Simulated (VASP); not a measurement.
Set up this calculation in VASP 6.6.1, as the native input.

```yaml
Task: single point
Functional: r2SCAN
Potentials_or_basis: VASP PAW PBE potentials, release 64 (B, N)
Cutoff: 660 eV
k_mesh: 12 × 12 × 4
Occupations: fermi-dirac, width 0.02 eV
Spin: no spin polarisation
Dipole_correction: no
Further_INCAR_settings: ALGO = Normal; EDIFF = 1e-06; NBANDS = 16
```

BN:

```
CELL_PARAMETERS angstrom
2.50011 0.00000 0.00000
-1.25006 2.16516 0.00000
0.00000 0.00000 6.87878
ATOMIC_POSITIONS crystal
B 0.33333 0.66667 0.25000
B 0.66667 0.33333 0.75000
N 0.33333 0.66667 0.75000
N 0.66667 0.33333 0.25000
```

These files were run (other wordings do the same):

POSCAR

```
BN
1.0
    2.5001126035      0.0000000000      0.0000000000
   -1.2500563018      2.1651610270      0.0000000000
    0.0000000000      0.0000000000      6.8787829100
B N
2 2
Direct
    0.3333333333      0.6666666667      0.2500000000
    0.6666666667      0.3333333333      0.7500000000
    0.3333333333      0.6666666667      0.7500000000
    0.6666666667      0.3333333333      0.2500000000
```

INCAR.step1

```
  PREC = Accurate
  ENCUT = 660
  ISMEAR = -1
  SIGMA = 0.02
  LREAL = False
  LASPH = True
  NELM = 120
  NBANDS = 16
  GGA = PE
  ALGO = Normal
  EDIFF = 1E-5
  LWAVE = True
  LCHARG = False
  GGA_COMPAT = False
```

INCAR.step2

```
  PREC = Accurate
  ENCUT = 660
  EDIFF = 1E-6
  ISMEAR = -1
  SIGMA = 0.02
  LREAL = False
  LASPH = True
  NELM = 120
  ALGO = Normal
  ISIF = 2
  LWAVE = False
  LCHARG = False
  METAGGA = R2SCAN
  LMIXTAU = True
  NBANDS = 16
  ISTART = 1
  GGA_COMPAT = False
```

KPOINTS

```
regular mesh
0
Gamma
  12 12 4
```

Potentials or basis: VASP PAW PBE potentials, release 64 (B, N).

Launch:

```bash
$ cat potpaw_PBE.64/B/POTCAR potpaw_PBE.64/N/POTCAR > POTCAR
$ cp INCAR.step1 INCAR
$ mpirun -np 1 vasp_std > vasp.out
$ cp INCAR.step2 INCAR
$ mpirun -np 1 vasp_std > vasp.out
```

Results of the run:

```
Pressure               : 0.6 GPa
Band gap on the k mesh : 4.93 eV (least direct gap 5.37 eV)
```

Caveat: the PAW data sets were made with another functional, which shifts forces and pressure a little.

Wall time 2.1 min on 1 thread of Intel Xeon 8259CL, on a shared host, peak memory 0.2 GiB.
